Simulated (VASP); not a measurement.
# AlGa3Sb2 (P-4m2) in VASP: notebook

The runs below take AlGa3Sb2 through single point, with PBE.

Everything below comes from runs of VASP 6.6.1. Logs are shortened: lines on timing, memory, paths and dates and some standing lists are left out, and cuts for length are marked.

## 1. The cell of the first run

It takes space group P-4m2 (No. 115, tetragonal). Conventional cell: a = 4.834 Å, b = 4.834 Å, c = 7.017 Å, α = 90.00°, β = 90.00°, γ = 90.00°. Al (site symmetry -4m2) has 4 Sb at 2.88 Å and 6 Ga at 3.42 to 3.51 Å within 3.8 Å. Within 3.8 Å of Ga (site symmetry -4m2) lie 4 Sb at 2.88 Å and 4 Al at 3.42 Å and 2 Ga at 3.51 Å. Ga (site symmetry -4m2) has 4 Sb at 3.10 Å and 4 Ga at 3.42 Å and 2 Al at 3.51 Å within 4.1 Å. Ga (site symmetry -4m2) has 4 Sb at 3.10 Å and 6 Ga at 3.42 to 3.51 Å within 4.1 Å. Within 3.8 Å of Sb (site symmetry 2mm) lie 2 Al at 2.88 Å and 6 Ga at 2.88 to 3.10 Å.

## 2. Single point, PBE

Input file INCAR:

```
PREC = Accurate
ENCUT = 500
EDIFF = 1E-6
ISMEAR = 0
SIGMA = 0.2
LREAL = F
LASPH = T
NELM = 120
ALGO = Normal
ISIF = 2
LWAVE = F
LCHARG = F
GGA = PE
NBANDS = 35
GGA_COMPAT = F
```

Input file KPOINTS:

```
regular mesh
0
Gamma
  4 4 3
```

Input file POSCAR:

```
AlGa3Sb2
1.0
    4.8343153834      0.0000000000      0.0000000000
    0.0000000000      4.8343153834      0.0000000000
    0.0000000000      0.0000000000      7.0169190354
Al Ga Sb
1 3 2
Direct
    0.0000000000      0.0000000000      0.0000000000
    0.5000000000      0.5000000000      0.0000000000
    0.0000000000      0.0000000000      0.5000000000
    0.5000000000      0.5000000000      0.5000000000
    0.5000000000      0.0000000000      0.7776220950
    0.0000000000      0.5000000000      0.2223779050
```

Potentials or basis: VASP PAW PBE potentials, release 64 (Al, Ga_d, Sb).

Command:

```sh
> cat potpaw_PBE.64/Al/POTCAR potpaw_PBE.64/Ga_d/POTCAR potpaw_PBE.64/Sb/POTCAR > POTCAR
> mpirun -np 1 vasp_std > vasp.out
```

OUTCAR:

```text
PREC = Accurate
   ENCUT = 500
   EDIFF = 1E-6
   ISMEAR = 0
   LREAL = F
   LASPH = T
   NELM = 120
   ISIF = 2
   GGA = PE

 ion  position               nearest neighbor table
   1  0.000  0.000  0.000-   5 2.88   6 2.88   6 2.88   5 2.88
   2  0.500  0.500  0.000-   5 2.88   6 2.88   5 2.88   6 2.88
   3  0.000  0.000  0.500-   5 3.10   6 3.10   6 3.10   5 3.10
   4  0.500  0.500  0.500-   5 3.10   6 3.10   5 3.10   6 3.10
   5  0.500  0.000  0.778-   1 2.88   2 2.88   2 2.88   1 2.88   3 3.10   4 3.10   4 3.10   3 3.10

   6  0.000  0.500  0.222-   1 2.88   2 2.88   1 2.88   2 2.88   3 3.10   3 3.10   4 3.10   4 3.10

  LATTYP: Found a simple tetragonal cell.
 ALAT       =     4.8343153834
 C/A-ratio  =     1.4514814361

  Lattice vectors:

 A1 = (   4.8343153834,   0.0000000000,   0.0000000000)
 A2 = (   0.0000000000,   4.8343153834,   0.0000000000)
 A3 = (   0.0000000000,   0.0000000000,   7.0169190354)

Analysis of symmetry for initial positions (statically):
=====================================================================
 Subroutine PRICEL returns:
 Original cell was already a primitive cell.

 Routine SETGRP: Setting up the symmetry group for a
 simple tetragonal supercell.

 Subroutine GETGRP returns: Found  8 space group operations
 (whereof  8 operations were pure point group operations)
 out of a pool of 16 trial point group operations.

The static configuration has the point symmetry D_2d.

Analysis of symmetry for dynamics (positions and initial velocities):
=====================================================================
 Subroutine PRICEL returns:
 Original cell was already a primitive cell.

 Routine SETGRP: Setting up the symmetry group for a
 simple tetragonal supercell.

 Subroutine GETGRP returns: Found  8 space group operations
 (whereof  8 operations were pure point group operations)
 out of a pool of 16 trial point group operations.

The dynamic configuration has the point symmetry D_2d.

 Subroutine INISYM returns: Found  8 space group operations
 (whereof  8 operations are pure point group operations),
 and found     1 'primitive' translations

----------------------------------------------------------------------------------------

                                     Primitive cell

  volume of cell :     163.9896

  direct lattice vectors                    reciprocal lattice vectors
     4.834315383  0.000000000  0.000000000     0.206854522  0.000000000  0.000000000
     0.000000000  4.834315383  0.000000000     0.000000000  0.206854522  0.000000000
     0.000000000  0.000000000  7.016919035     0.000000000  0.000000000  0.142512689

  length of vectors
     4.834315383  4.834315383  7.016919035     0.206854522  0.206854522  0.142512689

  position of ions in fractional coordinates (direct lattice)
     0.000000000  0.000000000  0.000000000
     0.500000000  0.500000000  0.000000000
     0.000000000  0.000000000  0.500000000
     0.500000000  0.500000000  0.500000000
     0.500000000  0.000000000  0.777622095
     0.000000000  0.500000000  0.222377905

  ion indices of the primitive-cell ions
   primitive index   ion index
                 1           1
                 2           2
                 3           3
                 4           4
                 5           5
                 6           6

----------------------------------------------------------------------------------------

 KPOINTS: regular mesh

Automatic generation of k-mesh.
 Grid dimensions read from file:
 generate k-points for:    4    4    3

 Generating k-lattice:

  Cartesian coordinates                     Fractional coordinates (reciprocal lattice)
     0.051713631  0.000000000  0.000000000     0.250000000  0.000000000  0.000000000
     0.000000000  0.051713631  0.000000000     0.000000000  0.250000000  0.000000000
     0.000000000  0.000000000  0.047504230     0.000000000  0.000000000  0.333333333

  Length of vectors
     0.051713631  0.051713631  0.047504230

  Shift w.r.t. Gamma in fractional coordinates (k-lattice)
     0.000000000  0.000000000  0.000000000

 Subroutine IBZKPT returns following result:
 ===========================================

 Found     12 irreducible k-points:

 Following reciprocal coordinates:
            Coordinates               Weight
  0.000000  0.000000  0.000000      1.000000
  0.250000  0.000000  0.000000      4.000000
  0.500000  0.000000  0.000000      2.000000
  0.250000  0.250000  0.000000      4.000000
  0.500000  0.250000  0.000000      4.000000
  0.500000  0.500000  0.000000      1.000000
  0.000000  0.000000  0.333333      2.000000
  0.250000  0.000000  0.333333      8.000000
  0.500000  0.000000  0.333333      4.000000
  0.250000  0.250000  0.333333      8.000000
  0.500000  0.250000  0.333333      8.000000
  0.500000  0.500000  0.333333      2.000000
   k-points           NKPTS =     12   k-points in BZ     NKDIM =     12   number of bands    NBANDS=     35
   number of dos      NEDOS =    301   number of ions     NIONS =      6
   total plane-waves  NPLWV =  69984
   dimension x,y,z NGX =    36 NGY =   36 NGZ =   54
   dimension x,y,z NGXF=    72 NGYF=   72 NGZF=  108
   ions per type =               1   3   2
   NGX,Y,Z   is equivalent  to a cutoff of  12.38, 12.38, 12.79 a.u.
   NGXF,Y,Z  is equivalent  to a cutoff of  24.76, 24.76, 25.59 a.u.
 SYSTEM =  unknown system
   PREC   = accura    normal or accurate (medium, high low for compatibility)
   ISTART =      0    job   : 0-new  1-cont  2-samecut
   ICHARG =      2    charge: 1-file 2-atom 10-const
   ISPIN  =      1    spin polarized calculation?
   LNONCOLLINEAR =      F non collinear calculations
   LSORBIT =      F    spin-orbit coupling
   LASPH  =      T    aspherical Exc in radial PAW
   ENCUT  =  500.0 eV  36.75 Ry    6.06 a.u.   8.81  8.81 12.79*2*pi/ulx,y,z
   NELM   =    120;   NELMIN=  2; NELMDL= -5     # of ELM steps
   EDIFF  = 0.1E-05   stopping-criterion for ELM
   LREAL  =      F    real-space projection
   EDIFFG = 0.1E-04   stopping-criterion for IOM
   NSW    =      0    number of steps for IOM
   IBRION =     -1    ionic relax: 0-MD 1-quasi-New 2-CG
   NFREE  =      0    steps in history (QN), initial steepest desc. (CG)
   ISIF   =      2    stress and relaxation
   ISYM   =      2    0-nonsym 1-usesym 2-fastsym
   POTIM  = 0.5000    time-step for ionic-motion
   TEBEG  =    0.0;   TEEND  =   0.0 temperature during run
   PSTRESS=    0.0 pullay stress
   NELECT =      52.0000    total number of electrons
   NUPDOWN=      -1.0000    fix difference up-down
   EMIN   =  10.00;   EMAX   =-10.00  energy-range for DOS
   EFERMI =   0.00;   METHOD = LEGACY
   ISMEAR =     0;   SIGMA  =   0.20  broadening in eV -4-tet -1-fermi 0-gaus
   EFERMI_NEDOS =   21; number of points for ismear=-14 and -15
   IALGO  =     38    algorithm
   IMIX   =      4    mixing-type and parameters
     AMIX     =   0.40;   BMIX     =  1.00
     AMIX_MAG =   1.60;   BMIX_MAG =  1.00
  volume/ion in A,a.u.               =      27.33       184.44
  Fermi-wavevector in a.u.,A,eV,Ry     =   1.116359  2.109612 16.956356  1.246257
  Thomas-Fermi vector in A             =   2.252972
   LORBIT       =      0    0 simple, 1 ext, 2 COOP (PROOUT), +10 PAW based schemes
   GGA     = PE    functional components
   LHFCALC =     F    Hartree Fock is set to
   AEXX    =    0.0000 exact exchange contribution
   IVDW    =     0    specifies the selected vdW correction
   LEPSILON=     F    determine dielectric tensor
   LRPA    =     F    only Hartree local field effects (RPA)
 non-spin polarized calculation
 Gauss-broadening in eV      SIGMA  =   0.20
  energy-cutoff  :      500.00
  volume of cell :      163.99
 maximum number of plane-waves:      4185
 NGX is ok and might be reduce to    36

 number of electron      52.0000018 magnetization

 Free energy of the ion-electron system (eV)
  ---------------------------------------------------
  ext. energy  EPLUGINS =         0.00000000
  ---------------------------------------------------
  free energy    TOTEN  =       -19.72575279 eV

  energy without entropy =      -19.65097368  energy(sigma->0) =      -19.68836323

 E-fermi :   5.0311     XC(G=0):  -9.2000

 val. band max:        5.0107807759   @ k =   0.5000   0.0000   0.3333
 cond. band min:       5.0945383183   @ k =   0.5000   0.2500   0.0000
 fundamental gap:      0.0837575424
 Fermi energy:         5.0310553594

 k-point     1 :       0.0000    0.0000    0.0000
  band No.  band energies     occupation
      1     -10.1736      2.00000
      2     -10.1671      2.00000
      3     -10.1449      2.00000
      4     -10.1449      2.00000
      5     -10.1428      2.00000
      6     -10.1198      2.00000
[... 27 lines left out ...]
     34       9.1581      0.00000
     35       9.7816      0.00000

 k-point     2 :       0.2500    0.0000    0.0000
  band No.  band energies     occupation
      1     -10.1609      2.00000
      2     -10.1591      2.00000
      3     -10.1461      2.00000
      4     -10.1430      2.00000
      5     -10.1387      2.00000
      6     -10.1174      2.00000
[... 27 lines left out ...]
     34       8.3884      0.00000
     35       8.5834      0.00000

 k-point     3 :       0.5000    0.0000    0.0000
  band No.  band energies     occupation
      1     -10.1490      2.00000
      2     -10.1482      2.00000
      3     -10.1432      2.00000
      4     -10.1410      2.00000
      5     -10.1340      2.00000
      6     -10.1160      2.00000
[... 27 lines left out ...]
     34       8.6270      0.00000
     35       8.7182      0.00000

 k-point     4 :       0.2500    0.2500    0.0000
  band No.  band energies     occupation
      1     -10.1585      2.00000
      2     -10.1545      2.00000
      3     -10.1509      2.00000
      4     -10.1430      2.00000
      5     -10.1359      2.00000
      6     -10.1150      2.00000
[... 27 lines left out ...]
     34       9.8734      0.00000
     35       9.9034      0.00000

 k-point     5 :       0.5000    0.2500    0.0000
  band No.  band energies     occupation
      1     -10.1530      2.00000
      2     -10.1523      2.00000
      3     -10.1507      2.00000
      4     -10.1434      2.00000
      5     -10.1402      2.00000
      6     -10.1114      2.00000
[... 27 lines left out ...]
     34       9.5578      0.00000
     35       9.7062      0.00000

 k-point     6 :       0.5000    0.5000    0.0000
  band No.  band energies     occupation
      1     -10.1575      2.00000
      2     -10.1575      2.00000
      3     -10.1570      2.00000
      4     -10.1460      2.00000
      5     -10.1420      2.00000
      6     -10.1084      2.00000
[... 27 lines left out ...]
     34      10.0467      0.00000
     35      10.0469      0.00000

 k-point     7 :       0.0000    0.0000    0.3333
  band No.  band energies     occupation
      1     -10.1736      2.00000
      2     -10.1663      2.00000
      3     -10.1443      2.00000
      4     -10.1443      2.00000
      5     -10.1421      2.00000
      6     -10.1206      2.00000
[... 27 lines left out ...]
     34       8.1661      0.00000
     35       9.0322      0.00000

 k-point     8 :       0.2500    0.0000    0.3333
  band No.  band energies     occupation
      1     -10.1609      2.00000
      2     -10.1584      2.00000
      3     -10.1459      2.00000
      4     -10.1427      2.00000
      5     -10.1382      2.00000
      6     -10.1168      2.00000
[... 27 lines left out ...]
     34       8.5756      0.00000
     35       8.7767      0.00000

 k-point     9 :       0.5000    0.0000    0.3333
  band No.  band energies     occupation
      1     -10.1486      2.00000
      2     -10.1482      2.00000
      3     -10.1433      2.00000
      4     -10.1412      2.00000
      5     -10.1339      2.00000
      6     -10.1112      2.00000
[... 27 lines left out ...]
     34       9.1889      0.00000
     35       9.3723      0.00000

 k-point    10 :       0.2500    0.2500    0.3333
  band No.  band energies     occupation
      1     -10.1583      2.00000
      2     -10.1537      2.00000
      3     -10.1499      2.00000
      4     -10.1430      2.00000
      5     -10.1357      2.00000
      6     -10.1135      2.00000
[... 27 lines left out ...]
     34       8.4982      0.00000
     35       8.6365      0.00000

 k-point    11 :       0.5000    0.2500    0.3333
  band No.  band energies     occupation
      1     -10.1520      2.00000
      2     -10.1510      2.00000
      3     -10.1502      2.00000
      4     -10.1434      2.00000
      5     -10.1401      2.00000
      6     -10.1085      2.00000
[... 27 lines left out ...]
     34       9.4053      0.00000
     35       9.4376      0.00000

 k-point    12 :       0.5000    0.5000    0.3333
  band No.  band energies     occupation
      1     -10.1563      2.00000
      2     -10.1557      2.00000
      3     -10.1557      2.00000
      4     -10.1458      2.00000
      5     -10.1421      2.00000
      6     -10.1068      2.00000
[... 27 lines left out ...]
     34      10.1987      0.00000
     35      10.3813      0.00000

------------------------ aborting loop because EDIFF is reached ----------------------------------------

  FORCE on cell =-STRESS in cart. coord.  units (eV):
  Direction    XX          YY          ZZ          XY          YZ          ZX
  --------------------------------------------------------------------------------------
  -------------------------------------------------------------------------------------
  Total        0.0953003      0.0953003      0.3509688      0.0000000      0.0000000      0.0000000
  in kB        0.9310834      0.9310834      3.4289618      0.0000000      0.0000000      0.0000000
  external PRESSURE =       1.7637096 kB  Pullay stress =       0.0000000 kB

 VOLUME and BASIS-vectors are now :
 -----------------------------------------------------------------------------
  energy-cutoff  :      500.00
  volume of cell :      163.99
      direct lattice vectors                 reciprocal lattice vectors
     4.834315383  0.000000000  0.000000000     0.206854522  0.000000000  0.000000000
     0.000000000  4.834315383  0.000000000     0.000000000  0.206854522  0.000000000
     0.000000000  0.000000000  7.016919035     0.000000000  0.000000000  0.142512689

 POSITION                                       TOTAL-FORCE (eV/Angst)
 -----------------------------------------------------------------------------------
      0.00000      0.00000      0.00000        -0.000000      0.000000      0.000000
      2.41716      2.41716      0.00000         0.000000     -0.000000      0.000000
      0.00000      0.00000      3.50846        -0.000000      0.000000      0.000000
      2.41716      2.41716      3.50846         0.000000      0.000000      0.000000
      2.41716      0.00000      5.45651        -0.000000      0.000000      0.042064
      0.00000      2.41716      1.56041        -0.000000      0.000000     -0.042064
 -----------------------------------------------------------------------------------
    total drift:                                0.000000      0.000000      0.000000

  FREE ENERGIE OF THE ION-ELECTRON SYSTEM (eV)
  ---------------------------------------------------
  free  energy   TOTEN  =       -19.7257527903 eV

  energy  without entropy=      -19.6509736762  energy(sigma->0) =      -19.68836323
```

Wall time 98 s (1 thread of Intel Xeon 8481C, shared host); peak memory 0.27 GiB.

What came out:

```yaml
Free_energy: -19.7258 eV
Pressure: 0.2 GPa
Largest_force: 0.042 eV/Å
Band_gap_on_the_k_mesh: zero (bands 26 and 27 overlap by 1.07 eV)
```

Forces on the atoms (eV/Å):
```
Al   0.000  0.000  0.000
Ga   0.000  0.000  0.000
Ga   0.000  0.000  0.000
Ga   0.000  0.000  0.000
Sb   0.000  0.000  0.042
Sb   0.000  0.000 -0.042
```

Caveat: spin-orbit coupling is left out, which moves the levels of the heavy elements.

## 3. Single point, PBE

This run uses another cell than the first one, of 24.82 Å³/atom.

Input file INCAR:

```
SYSTEM = AlGa3Sb2
ALGO = Normal ; EDIFF = 1E-6
ENCUT = 500 ; GGA = PE
GGA_COMPAT = .FALSE. ; ISIF = 2
ISMEAR = 0 ; LASPH = .TRUE.
LCHARG = .FALSE. ; LREAL = .FALSE.
LWAVE = .FALSE. ; NBANDS = 35
NELM = 120 ; PREC = Accurate
SIGMA = 0.2
```

Input file KPOINTS:

```
k-points
0
G
  4 4 2
  0 0 0
```

Input file POSCAR:

```
AlGa3Sb2
1.0
    4.4039614298      0.0000000000      0.0000000000
    0.0000000000      4.4039614298      0.0000000000
    0.0000000000      0.0000000000      7.6771947714
Al Ga Sb
1 3 2
Direct
    0.0000000000      0.0000000000      0.5000000000
    0.0000000000      0.5000000000      0.2843022582
    0.5000000000      0.0000000000      0.7156977418
    0.5000000000      0.5000000000      0.5000000000
    0.5000000000      0.5000000000      0.0000000000
    0.0000000000      0.0000000000      0.0000000000
```

Potentials or basis: VASP PAW PBE potentials, release 64 (Al, Ga_d, Sb).

Command:

```sh
> cat potpaw_PBE.64/Al/POTCAR potpaw_PBE.64/Ga_d/POTCAR potpaw_PBE.64/Sb/POTCAR > POTCAR
> mpirun -np 1 vasp_std > vasp.out
```

Run time: 58 s. Hardware: 1 thread of Intel Xeon (Emerald Rapids), shared host; peak memory 0.25 GiB.

It converged, with:

| Quantity | Value |
| --- | --- |
| Free energy | -19.7192 eV |
| Pressure | 0.1 GPa |
| Band gap on the k mesh | zero (bands 26 and 27 overlap by 1.62 eV) |

Forces on the atoms (eV/Å):
```
Al   0.000  0.000  0.000
Ga   0.000  0.000 -0.003
Ga   0.000  0.000  0.003
Ga   0.000  0.000  0.000
Sb   0.000  0.000  0.000
Sb   0.000  0.000  0.000
```

Stress tensor (GPa, compression positive):
```
 0.20  0.00  0.00
 0.00  0.20  0.00
 0.00  0.00 -0.22
```

Levels at points of the mesh, in eV from the Fermi level:
```tsv
k point	band 24	band 25	band 26	band 27	band 28	band 29
(0.00, 0.00, 0.00)	-1.02	-1.02	-0.75	0.27	0.78	1.09
(0.50, 0.00, 0.00)	-0.87	-0.80	0.09	0.41	0.66	0.86
(0.50, 0.50, 0.00)	-3.11	-3.07	-0.96	-0.96	2.25	2.27
(0.00, 0.00, 0.50)	-1.56	-1.56	0.66	1.48	1.52	2.51
(0.50, 0.00, 0.50)	-1.28	-1.26	-0.38	-0.37	0.36	0.58
(0.50, 0.50, 0.50)	-1.24	-0.91	-0.72	-0.69	-0.05	-0.05
```

Caveat: the k points lie up to 0.41 Å⁻¹ apart, too coarse for converged energies and pressures of a metal; spin-orbit coupling is left out, which moves the levels of the heavy elements.

The gap in the log of VASP goes by the Fermi energy; the results here count the filled bands.